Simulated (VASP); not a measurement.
# Li2Sn (Fm-3m) in VASP: relaxation of cell and atoms with PBE

Aim: the relaxation of cell and atoms of Li2Sn with PBE.

Everything below comes from runs of VASP 6.6.1. Logs are shortened: lines on timing, memory, paths and dates and some standing lists are left out, and cuts for length are marked.

### Step 1. The cell of the first run

It takes space group Fm-3m (No. 225, cubic). Conventional cell: a = 6.541 Å, b = 6.541 Å, c = 6.541 Å, α = 90.00°, β = 90.00°, γ = 90.00°. Within 3.7 Å of Li (site symmetry -43m) lie 4 Sn at 2.83 Å and 6 Li at 3.27 Å. Within 3.7 Å of Sn (site symmetry m-3m) lie 8 Li at 2.83 Å.

### Step 2. Relaxation of cell and atoms, PBE

Input file INCAR:

```
  PREC = Accurate
  ENCUT = 600
  EDIFF = 1E-6
  ISMEAR = 0
  SIGMA = 0.1
  LREAL = False
  LASPH = True
  NELM = 80
  ALGO = Normal
  ISIF = 3
  LWAVE = False
  LCHARG = False
  GGA = PE
  IBRION = 2
  NSW = 100
  EDIFFG = -0.01
```

Input file KPOINTS:

```
Automatic mesh
0
Gamma
  12 12 12
```

Input file POSCAR:

```
Li2Sn
1.0
    0.0000000000      3.2702745997      3.2702745997
    3.2702745997      0.0000000000      3.2702745997
    3.2702745997      3.2702745997      0.0000000000
Li Sn
2 1
Direct
    0.2500000000      0.2500000000      0.2500000000
    0.7500000000      0.7500000000      0.7500000000
    0.0000000000      0.0000000000      0.0000000000
```

Potentials or basis: VASP PAW PBE potentials, release 64 (Li_sv, Sn_d).

Command:

```sh
$ cat potpaw_PBE.64/Li_sv/POTCAR potpaw_PBE.64/Sn_d/POTCAR > POTCAR
$ mpirun -np 1 vasp_std > vasp.out
```

OUTCAR:

```text
PREC = Accurate
   ENCUT = 600
   EDIFF = 1E-6
   ISMEAR = 0
   LREAL = False
   LASPH = True
   NELM = 80
   ISIF = 3
   GGA = PE
   IBRION = 2
   NSW = 100
   EDIFFG = -0.01

 ion  position               nearest neighbor table
   1  0.250  0.250  0.250-   3 2.83   3 2.83   3 2.83   3 2.83
   2  0.750  0.750  0.750-   3 2.83   3 2.83   3 2.83   3 2.83
   3  0.000  0.000  0.000-   2 2.83   2 2.83   2 2.83   1 2.83   1 2.83   1 2.83   2 2.83   1 2.83

  LATTYP: Found a face centered cubic cell.
 ALAT       =     6.5405491994

  Lattice vectors:

 A1 = (   0.0000000000,   3.2702745997,   3.2702745997)
 A2 = (   3.2702745997,   0.0000000000,   3.2702745997)
 A3 = (   3.2702745997,   3.2702745997,   0.0000000000)

Analysis of symmetry for initial positions (statically):
=====================================================================
 Subroutine PRICEL returns:
 Original cell was already a primitive cell.

 Routine SETGRP: Setting up the symmetry group for a
 face centered cubic supercell.

 Subroutine GETGRP returns: Found 48 space group operations
 (whereof 48 operations were pure point group operations)
 out of a pool of 48 trial point group operations.

The static configuration has the point symmetry O_h .

Analysis of symmetry for dynamics (positions and initial velocities):
=====================================================================
 Subroutine PRICEL returns:
 Original cell was already a primitive cell.

 Routine SETGRP: Setting up the symmetry group for a
 face centered cubic supercell.

 Subroutine GETGRP returns: Found 48 space group operations
 (whereof 48 operations were pure point group operations)
 out of a pool of 48 trial point group operations.

The dynamic configuration has the point symmetry O_h .

 Subroutine INISYM returns: Found 48 space group operations
 (whereof 48 operations are pure point group operations),
 and found     1 'primitive' translations

----------------------------------------------------------------------------------------

                                     Primitive cell

  volume of cell :      69.9492

  direct lattice vectors                    reciprocal lattice vectors
     0.000000000  3.270274600  3.270274600    -0.152892360  0.152892360  0.152892360
     3.270274600  0.000000000  3.270274600     0.152892360 -0.152892360  0.152892360
     3.270274600  3.270274600  0.000000000     0.152892360  0.152892360 -0.152892360

  length of vectors
     4.624866692  4.624866692  4.624866692     0.264817335  0.264817335  0.264817335
[... 155 lines left out ...]
 -----------------------------------------------------------------------------------
      1.63514      1.63514      1.63514        -0.000000     -0.000000     -0.000000
      4.90541      4.90541      4.90541         0.000000      0.000000      0.000000
      0.00000      0.00000      0.00000        -0.000000      0.000000     -0.000000
 -----------------------------------------------------------------------------------
    total drift:                               -0.000000      0.000000      0.000000

  FREE ENERGIE OF THE ION-ELECTRON SYSTEM (eV)
  ---------------------------------------------------
  free  energy   TOTEN  =        -7.8632342282 eV

  energy  without entropy=       -7.8534024968  energy(sigma->0) =       -7.85831836

--------------------------------------- Ionic step        2  -------------------------------------------

 number of electron      20.0000002 magnetization

 Free energy of the ion-electron system (eV)
  ---------------------------------------------------
  ext. energy  EPLUGINS =         0.00000000
  ---------------------------------------------------
  free energy    TOTEN  =        -7.86334302 eV

  energy without entropy =       -7.85348842  energy(sigma->0) =       -7.85841572

 E-fermi :   2.5531     XC(G=0):  -8.1390

 val. band max:        2.5339125863   @ k =   0.5000   0.1667   0.0000
 cond. band min:       2.5633854817   @ k =   0.3333   0.2500   0.0000
 fundamental gap:      0.0294728953
 Fermi energy:         2.5531276748

 k-point     1 :       0.0000    0.0000    0.0000
  band No.  band energies     occupation
      1     -43.3460      2.00000
      2     -43.3367      2.00000
      3     -18.2537      2.00000
      4     -18.2537      2.00000
      5     -18.2537      2.00000
      6     -18.2237      2.00000
      7     -18.2237      2.00000
      8      -4.9213      2.00000
      9       4.2913      0.00000
     10       4.2913      0.00000
     11       4.2913      0.00000
     12       6.5892      0.00000
     13       6.5893      0.00000
     14       6.5893      0.00000
[... 377 lines left out ...]
      1     -43.3417      2.00000
      2     -43.3412      2.00000
      3     -18.2500      2.00000
      4     -18.2489      2.00000
      5     -18.2489      2.00000
      6     -18.2235      2.00000
      7     -18.2228      2.00000
      8      -3.9586      2.00000
      9       0.2552      2.00000
     10       2.3659      1.99190
     11       3.0171      0.00000
     12       6.5806      0.00000
     13       7.7209      0.00000
     14       8.1425      0.00000

 [... further k-points ...]

------------------------ aborting loop because EDIFF is reached ----------------------------------------

  FORCE on cell =-STRESS in cart. coord.  units (eV):
  Direction    XX          YY          ZZ          XY          YZ          ZX
  --------------------------------------------------------------------------------------
  -------------------------------------------------------------------------------------
  Total        0.0229774      0.0229774      0.0229774      0.0000000     -0.0000000      0.0000000
  in kB        0.5248985      0.5248985      0.5248985      0.0000000     -0.0000000      0.0000000
  external PRESSURE =       0.5248985 kB  Pullay stress =       0.0000000 kB

 VOLUME and BASIS-vectors are now :
 -----------------------------------------------------------------------------
  energy-cutoff  :      600.00
  volume of cell :       70.14
      direct lattice vectors                 reciprocal lattice vectors
     0.000000000  3.273170592  3.273170592    -0.152757086  0.152757086  0.152757086
     3.273170592  0.000000000  3.273170592     0.152757086 -0.152757086  0.152757086
     3.273170592  3.273170592 -0.000000000     0.152757086  0.152757086 -0.152757086

 POSITION                                       TOTAL-FORCE (eV/Angst)
 -----------------------------------------------------------------------------------
      1.63659      1.63659      1.63659        -0.000000     -0.000000     -0.000000
      4.90976      4.90976      4.90976         0.000000      0.000000      0.000000
      3.27317      0.00000      3.27317         0.000000      0.000000      0.000000
 -----------------------------------------------------------------------------------
    total drift:                               -0.000000      0.000000      0.000000

  FREE ENERGIE OF THE ION-ELECTRON SYSTEM (eV)
  ---------------------------------------------------
  free  energy   TOTEN  =        -7.8633430211 eV

  energy  without entropy=       -7.8534884219  energy(sigma->0) =       -7.85841572

 reached required accuracy - stopping structural energy minimisation
```

It took 2.3 min on 1 thread of Intel Xeon Platinum 8259CL at 2.50GHz (Skylake/Cascade Lake), shared host; peak memory 0.29 GiB.

What came out:

```
Free energy                           : -7.8633 eV
Relaxed volume                        : 23.38 Å³/atom
Relaxed cell                          : a = 4.629 Å, b = 4.629 Å, c = 4.629 Å, α = 60.00°, β = 60.00°, γ = 60.00°
Space group after relaxing (to 0.1 Å) : Fm-3m (No. 225)
Energy gained by relaxing             : 0.0 meV/atom
Ionic steps                           : 2
Pressure after relaxing               : 0.1 GPa
Band gap on the k mesh                : zero (bands 10 and 11 overlap by 2.89 eV)
```

The path:
| step | energy change (eV) | largest force (eV/Å) | pressure (GPa) | volume (Å³) |
| --- | --- | --- | --- | --- |
| 1 | 0.0000 | 0.0000 | 0.13 | 69.95 |
| 2 | -0.0001 | 0.0000 | 0.05 | 70.14 |

Final structure:
```
CELL_PARAMETERS angstrom
0.00000 3.27317 3.27317
3.27317 0.00000 3.27317
3.27317 3.27317 0.00000
ATOMIC_POSITIONS crystal
Li 0.25000 0.25000 0.25000
Li 0.75000 0.75000 0.75000
Sn 0.00000 0.00000 0.00000
```

Levels at points of the mesh, in eV from the Fermi level:
```csv
k point,band 7,band 8,band 9,band 10,band 11,band 12,band 13,band 14
"(0.00, 0.00, 0.00)",-20.78,-7.47,1.74,1.74,1.74,4.04,4.04,4.04
"(0.50, 0.00, 0.00)",-20.78,-6.59,-2.52,0.79,0.79,4.34,4.34,4.50
"(0.50, 0.50, 0.00)",-20.77,-6.31,-1.82,-0.58,-0.58,2.25,4.14,9.61
```

Caveat: the cutoff is under 1.25 times the usual one of these potentials, so pressure, stress and relaxed cells hold a basis-set (Pulay) error; spin-orbit coupling is left out, which moves the levels of the heavy elements.

The gap in the log of VASP goes by the Fermi energy; the results here count the filled bands.